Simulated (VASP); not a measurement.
# B3Te (Pm-3m) in VASP: notebook

Runs on B3Te. Level: PBE. Tasks: single point.

All numbers are computed with VASP 6.6.1; they aren't measurements. Logs are shortened: lines on timing, memory, paths and dates and some standing lists are left out, and cuts for length are marked.

## (1) The cell of the first run

Symmetry: Pm-3m, No. 221, cubic system. Conventional cell: a = 4.537 Å, b = 4.537 Å, c = 4.537 Å, α = 90.00°, β = 90.00°, γ = 90.00°. Within 3.0 Å of B (site symmetry 4/mmm) lie 2 Te at 2.27 Å. Te (site symmetry m-3m) has 6 B at 2.27 Å within 3.0 Å.

## (2) Single point, PBE

Contents of INCAR:

```
SYSTEM = B3Te
PREC = Accurate
ENCUT = 500
EDIFF = 1E-6
ISMEAR = 0
SIGMA = 0.1
LREAL = .False.
LASPH = .True.
NELM = 120
ALGO = Normal
ISIF = 2
LWAVE = .False.
LCHARG = .False.
GGA = PE
NBANDS = 16
GGA_COMPAT = .False.
```

Contents of KPOINTS:

```
regular mesh
0
Gamma
  4 4 4
  0 0 0
```

Contents of POSCAR:

```
B3Te
1.0
    4.5371048134      0.0000000000      0.0000000000
    0.0000000000      4.5371048134      0.0000000000
    0.0000000000      0.0000000000      4.5371048134
B Te
3 1
Direct
    0.5000000000      0.0000000000      0.0000000000
    0.0000000000      0.5000000000      0.0000000000
    0.0000000000      0.0000000000      0.5000000000
    0.0000000000      0.0000000000      0.0000000000
```

Potentials or basis: VASP PAW PBE potentials, release 64 (B, Te).

Launch:

```bash
> cat potpaw_PBE.64/B/POTCAR potpaw_PBE.64/Te/POTCAR > POTCAR
> mpirun -np 1 vasp_std > vasp.out
```

OUTCAR:

```text
SYSTEM = B3Te
   PREC = Accurate
   ENCUT = 500
   EDIFF = 1E-6
   ISMEAR = 0
   LREAL = .False.
   LASPH = .True.
   NELM = 120
   ISIF = 2
   GGA = PE

 ion  position               nearest neighbor table
   1  0.500  0.000  0.000-   4 2.27   4 2.27
   2  0.000  0.500  0.000-   4 2.27   4 2.27
   3  0.000  0.000  0.500-   4 2.27   4 2.27
   4  0.000  0.000  0.000-   1 2.27   2 2.27   3 2.27   3 2.27   2 2.27   1 2.27

  LATTYP: Found a simple cubic cell.
 ALAT       =     4.5371048134

  Lattice vectors:

 A1 = (   4.5371048134,   0.0000000000,   0.0000000000)
 A2 = (   0.0000000000,   4.5371048134,   0.0000000000)
 A3 = (   0.0000000000,   0.0000000000,   4.5371048134)

Analysis of symmetry for initial positions (statically):
=====================================================================
 Subroutine PRICEL returns:
 Original cell was already a primitive cell.

 Routine SETGRP: Setting up the symmetry group for a
 simple cubic supercell.

 Subroutine GETGRP returns: Found 48 space group operations
 (whereof 48 operations were pure point group operations)
 out of a pool of 48 trial point group operations.

The static configuration has the point symmetry O_h .

Analysis of symmetry for dynamics (positions and initial velocities):
=====================================================================
 Subroutine PRICEL returns:
 Original cell was already a primitive cell.

 Routine SETGRP: Setting up the symmetry group for a
 simple cubic supercell.

 Subroutine GETGRP returns: Found 48 space group operations
 (whereof 48 operations were pure point group operations)
 out of a pool of 48 trial point group operations.

The dynamic configuration has the point symmetry O_h .

 Subroutine INISYM returns: Found 48 space group operations
 (whereof 48 operations are pure point group operations),
 and found     1 'primitive' translations

----------------------------------------------------------------------------------------

                                     Primitive cell

  volume of cell :      93.3978

  direct lattice vectors                    reciprocal lattice vectors
     4.537104813  0.000000000  0.000000000     0.220404871  0.000000000  0.000000000
     0.000000000  4.537104813  0.000000000     0.000000000  0.220404871  0.000000000
     0.000000000  0.000000000  4.537104813     0.000000000  0.000000000  0.220404871
[... 73 lines left out ...]
   EDIFF  = 0.1E-05   stopping-criterion for ELM
   LREAL  =      F    real-space projection
   EDIFFG = 0.1E-04   stopping-criterion for IOM
   NSW    =      0    number of steps for IOM
   IBRION =     -1    ionic relax: 0-MD 1-quasi-New 2-CG
   NFREE  =      0    steps in history (QN), initial steepest desc. (CG)
   ISIF   =      2    stress and relaxation
   ISYM   =      2    0-nonsym 1-usesym 2-fastsym
   POTIM  = 0.5000    time-step for ionic-motion
   TEBEG  =    0.0;   TEEND  =   0.0 temperature during run
   PSTRESS=    0.0 pullay stress
   NELECT =      15.0000    total number of electrons
   NUPDOWN=      -1.0000    fix difference up-down
   EMIN   =  10.00;   EMAX   =-10.00  energy-range for DOS
   EFERMI =   0.00;   METHOD = LEGACY
   ISMEAR =     0;   SIGMA  =   0.10  broadening in eV -4-tet -1-fermi 0-gaus
   EFERMI_NEDOS =   21; number of points for ismear=-14 and -15
   IALGO  =     38    algorithm
   IMIX   =      4    mixing-type and parameters
     AMIX     =   0.40;   BMIX     =  1.00
     AMIX_MAG =   1.60;   BMIX_MAG =  1.00
  volume/ion in A,a.u.               =      23.35       157.57
  Fermi-wavevector in a.u.,A,eV,Ry     =   0.889870  1.681610 10.774020  0.791868
  Thomas-Fermi vector in A             =   2.011486
   LORBIT       =      0    0 simple, 1 ext, 2 COOP (PROOUT), +10 PAW based schemes
   GGA     = PE    functional components
   LHFCALC =     F    Hartree Fock is set to
   AEXX    =    0.0000 exact exchange contribution
   IVDW    =     0    specifies the selected vdW correction
   LEPSILON=     F    determine dielectric tensor
   LRPA    =     F    only Hartree local field effects (RPA)
 non-spin polarized calculation
 Gauss-broadening in eV      SIGMA  =   0.10
  energy-cutoff  :      500.00
  volume of cell :       93.40
 maximum number of plane-waves:      2392
 NGX is ok and might be reduce to    36

 number of electron      14.9999999 magnetization

 Free energy of the ion-electron system (eV)
  ---------------------------------------------------
  ext. energy  EPLUGINS =         0.00000000
  ---------------------------------------------------
  free energy    TOTEN  =       -11.44200330 eV

  energy without entropy =      -11.42584800  energy(sigma->0) =      -11.43392565

 E-fermi :   1.8862     XC(G=0):  -7.9667

 val. band max:        1.7894705631   @ k =   0.2500   0.2500   0.2500
 cond. band min:       1.8952990469   @ k =   0.5000   0.2500   0.2500
 fundamental gap:      0.1058284837
 Fermi energy:         1.8862305910

 k-point     1 :       0.0000    0.0000    0.0000
  band No.  band energies     occupation
      1     -12.0713      2.00000
      2      -3.8519      2.00000
      3      -3.8519      2.00000
      4      -3.8519      2.00000
      5      -2.4236      2.00000
      6      -2.4236      2.00000
[... 167 lines left out ...]
      3      -5.7888      2.00000
      4      -5.7888      2.00000
      5       0.4225      2.00000
      6       0.4225      2.00000
[... 8 lines left out ...]
     15       6.4571      0.00000
     16       7.1578      0.00000

------------------------ aborting loop because EDIFF is reached ----------------------------------------

  FORCE on cell =-STRESS in cart. coord.  units (eV):
  Direction    XX          YY          ZZ          XY          YZ          ZX
  --------------------------------------------------------------------------------------
  -------------------------------------------------------------------------------------
  Total        0.1171226      0.1171226      0.1171226     -0.0000000      0.0000000     -0.0000000
  in kB        2.0091616      2.0091616      2.0091616     -0.0000000      0.0000000     -0.0000000
  external PRESSURE =       2.0091616 kB  Pullay stress =       0.0000000 kB

 VOLUME and BASIS-vectors are now :
 -----------------------------------------------------------------------------
  energy-cutoff  :      500.00
  volume of cell :       93.40
      direct lattice vectors                 reciprocal lattice vectors
     4.537104813  0.000000000  0.000000000     0.220404871  0.000000000  0.000000000
     0.000000000  4.537104813  0.000000000     0.000000000  0.220404871  0.000000000
     0.000000000  0.000000000  4.537104813     0.000000000  0.000000000  0.220404871

 POSITION                                       TOTAL-FORCE (eV/Angst)
 -----------------------------------------------------------------------------------
      2.26855      0.00000      0.00000         0.000000      0.000000      0.000000
      0.00000      2.26855      0.00000         0.000000      0.000000      0.000000
      0.00000      0.00000      2.26855         0.000000      0.000000      0.000000
      0.00000      0.00000      0.00000         0.000000      0.000000      0.000000
 -----------------------------------------------------------------------------------
    total drift:                                0.000000      0.000000     -0.000000

  FREE ENERGIE OF THE ION-ELECTRON SYSTEM (eV)
  ---------------------------------------------------
  free  energy   TOTEN  =       -11.4420033013 eV

  energy  without entropy=      -11.4258479992  energy(sigma->0) =      -11.43392565
```

OSZICAR:

```text
N       E                     dE             d eps       ncg     rms          rms(c)
DAV:   1     0.350837309947E+02    0.35084E+02   -0.50945E+03   320   0.685E+02
DAV:   2    -0.923161600305E+01   -0.44315E+02   -0.39195E+02   456   0.113E+02
DAV:   3    -0.117316346276E+02   -0.25000E+01   -0.24718E+01   368   0.263E+01
DAV:   4    -0.117653714873E+02   -0.33737E-01   -0.33721E-01   424   0.351E+00
DAV:   5    -0.117663408907E+02   -0.96940E-03   -0.96913E-03   408   0.620E-01    0.126E+01
DAV:   6    -0.115007796883E+02    0.26556E+00   -0.31898E-01   368   0.260E+00    0.737E+00
DAV:   7    -0.114471523818E+02    0.53627E-01   -0.26131E-01   384   0.220E+00    0.189E+00
DAV:   8    -0.114424446913E+02    0.47077E-02   -0.16174E-02   368   0.725E-01    0.109E+00
DAV:   9    -0.114419823350E+02    0.46236E-03   -0.32204E-03   424   0.262E-01    0.206E-01
DAV:  10    -0.114419934968E+02   -0.11162E-04   -0.13132E-04   400   0.586E-02    0.653E-02
DAV:  11    -0.114419993964E+02   -0.58996E-05   -0.64907E-06   448   0.133E-02    0.230E-02
DAV:  12    -0.114420049205E+02   -0.55241E-05   -0.75257E-06   376   0.125E-02    0.590E-02
DAV:  13    -0.114420036115E+02    0.13090E-05   -0.34275E-07   328   0.358E-03    0.191E-02
DAV:  14    -0.114420033013E+02    0.31024E-06   -0.18899E-07   280   0.212E-03
   1 F= -.11442003E+02 E0= -.11433926E+02  d E =-.161553E-01
```

Wall time 15 s (1 thread of Intel Xeon 8481C, shared host); peak memory 0.2 GiB.

Results:

- Free energy: -11.4420 eV
- Pressure: 0.2 GPa
- Band gap on the k mesh: zero (an odd number of electrons rules out a gap without spin polarisation)

Levels at points of the mesh, in eV from the Fermi level:
```tsv
k point	band 5	band 6	band 7	band 8	band 9	band 10
(0.00, 0.00, 0.00)	-4.31	-4.31	-1.93	2.00	2.00	2.00
(0.50, 0.00, 0.00)	-4.18	-2.90	0.71	0.71	0.91	1.31
(0.50, 0.50, 0.00)	-3.48	-1.68	0.84	0.84	1.14	1.22
(0.50, 0.50, 0.50)	-1.46	-1.46	-1.46	1.19	1.19	3.87
```

Caveat: spin-orbit coupling is left out, which moves the levels of the heavy elements; an odd number of electrons without spin polarisation forces a metal; a magnetic or distorted state may lie lower.

## (3) Single point, PBE

Contents of INCAR:

```
  PREC = Accurate
  ENCUT = 500
  EDIFF = 1E-6
  ISMEAR = 0
  SIGMA = 0.1
  LREAL = F
  LASPH = T
  NELM = 120
  ALGO = Normal
  ISIF = 2
  LWAVE = F
  LCHARG = F
  GGA = PE
  NBANDS = 25
  GGA_COMPAT = F
```

Contents of KPOINTS:

```
Automatic mesh
0
Gamma
  6 6 4
```

Contents of POSCAR:

```
B3Te
1.0
    3.6630407458      0.0000000000      0.0000000000
    0.0000000000      3.6630407458      0.0000000000
    0.0000000000      0.0000000000      7.3260814916
B Te
6 2
Direct
    0.0000000000      0.5000000000      0.2500000000
    0.0000000000      0.5000000000      0.7500000000
    0.5000000000      0.0000000000      0.2500000000
    0.5000000000      0.0000000000      0.7500000000
    0.5000000000      0.5000000000      0.0000000000
    0.5000000000      0.5000000000      0.5000000000
    1.0000000000      0.0000000000      0.5000000000
    1.0000000000      0.0000000000      0.0000000000
```

Potentials or basis: VASP PAW PBE potentials, release 64 (B, Te).

Launch:

```bash
> cat potpaw_PBE.64/B/POTCAR potpaw_PBE.64/Te/POTCAR > POTCAR
> mpirun -np 1 vasp_std > vasp.out
```

It took 62 s on 1 thread of Intel Xeon 8481C, shared host; peak memory 0.22 GiB.

It converged, with:

```yaml
Free_energy: -27.8854 eV
Pressure: 0.1 GPa
Band_gap_on_the_k_mesh: zero (bands 15 and 16 overlap by 3.41 eV)
```

Levels at points of the mesh, in eV from the Fermi level:
```csv
k point,band 13,band 14,band 15,band 16,band 17,band 18,band 19,band 20
"(0.00, 0.00, 0.00)",-1.97,-1.97,-1.92,-0.76,-0.11,2.16,2.16,2.17
"(0.50, 0.00, 0.00)",-1.20,-0.76,-0.18,-0.12,-0.11,-0.09,0.33,0.35
"(0.50, 0.50, 0.00)",-1.19,-0.16,-0.10,-0.10,0.34,0.34,0.86,1.21
"(0.00, 0.00, 0.50)",0.38,0.38,0.38,0.38,0.61,0.61,0.79,0.79
"(0.50, 0.00, 0.50)",-1.42,-1.42,-0.78,-0.78,2.40,2.40,2.62,2.62
"(0.50, 0.50, 0.50)",-3.69,-3.69,-2.68,-2.68,4.05,4.05,4.05,4.05
```

Caveat: spin-orbit coupling is left out, which moves the levels of the heavy elements.

## (4) Single point, PBE

This run uses another cell than the first one, of 23.58 Å³/atom.

INCAR: that of step 3 with these lines changed.

```diff
@@ -11,5 +11,7 @@
   LWAVE = F
-  LCHARG = F
+  LCHARG = T
   GGA = PE
-  NBANDS = 25
+  LELF = T
+  LVHAR = T
+  NBANDS = 16
   GGA_COMPAT = F
```

Contents of KPOINTS:

```
regular mesh
0
Gamma
  10 10 10
```

Contents of POSCAR:

```
B3Te
1.0
    4.5521999174      0.0000000000      0.0000000000
    0.0000000000      4.5521999174      0.0000000000
    0.0000000000      0.0000000000      4.5521999174
B Te
3 1
Direct
    0.5000000000      0.0000000000      0.0000000000
    0.0000000000      0.5000000000      0.0000000000
    0.0000000000      0.0000000000      0.5000000000
    0.0000000000      0.0000000000      0.0000000000
```

Launch:

```bash
> cat potpaw_PBE.64/B/POTCAR potpaw_PBE.64/Te/POTCAR > POTCAR
> mpirun -np 1 vasp_std > vasp.out
```

Wall time 50 s (1 thread of Intel Xeon 8481C, shared host); peak memory 0.25 GiB.

It converged, with:

```
Free energy            : -11.2885 eV
Pressure               : 0.2 GPa
Band gap on the k mesh : zero (an odd number of electrons rules out a gap without spin polarisation)
```

Levels at points of the mesh, in eV from the Fermi level:
```tsv
k point	band 3	band 4	band 5	band 6	band 7	band 8	band 9	band 10	band 11	band 12
(0.00, 0.00, 0.00)	-5.97	-5.97	-4.58	-4.58	-2.23	1.73	1.73	1.73	1.76	1.76
(0.50, 0.00, 0.00)	-5.74	-5.74	-4.45	-3.18	0.46	0.46	0.64	1.06	1.82	1.82
(0.50, 0.50, 0.00)	-8.12	-5.50	-3.77	-1.90	0.59	0.59	0.86	0.95	0.95	3.54
(0.50, 0.50, 0.50)	-7.91	-7.91	-1.69	-1.69	-1.69	0.90	0.90	3.57	3.57	3.57
```

Caveat: spin-orbit coupling is left out, which moves the levels of the heavy elements; an odd number of electrons without spin polarisation forces a metal; a magnetic or distorted state may lie lower.

## (5) Summary

```tsv
cell	k mesh	gap on the mesh (eV)	pressure (GPa)
a = 4.537 Å, 4 atoms, atomic positions A	4 × 4 × 4	none	0.2
a = 3.663, b = 3.663, c = 7.326 Å, 8 atoms, atomic positions B	6 × 6 × 4	none	0.1
a = 4.552 Å, 4 atoms, atomic positions A	10 × 10 × 10	none	0.2
```

Alike in all rows: task single point; level PBE; potentials or basis VASP PAW PBE potentials, release 64 (B, Te); no spin polarisation; cutoff (eV) 500; smearing gaussian 0.1 eV.

Caveats: spin-orbit coupling is left out, which moves the levels of the heavy elements; an odd number of electrons without spin polarisation forces a metal (at least some runs); a magnetic or distorted state may lie lower (at least some runs).

Total energies depend on the potentials used, so only differences within one code and one set of settings carry meaning.

The gap in the log of VASP goes by the Fermi energy; the results here count the filled bands.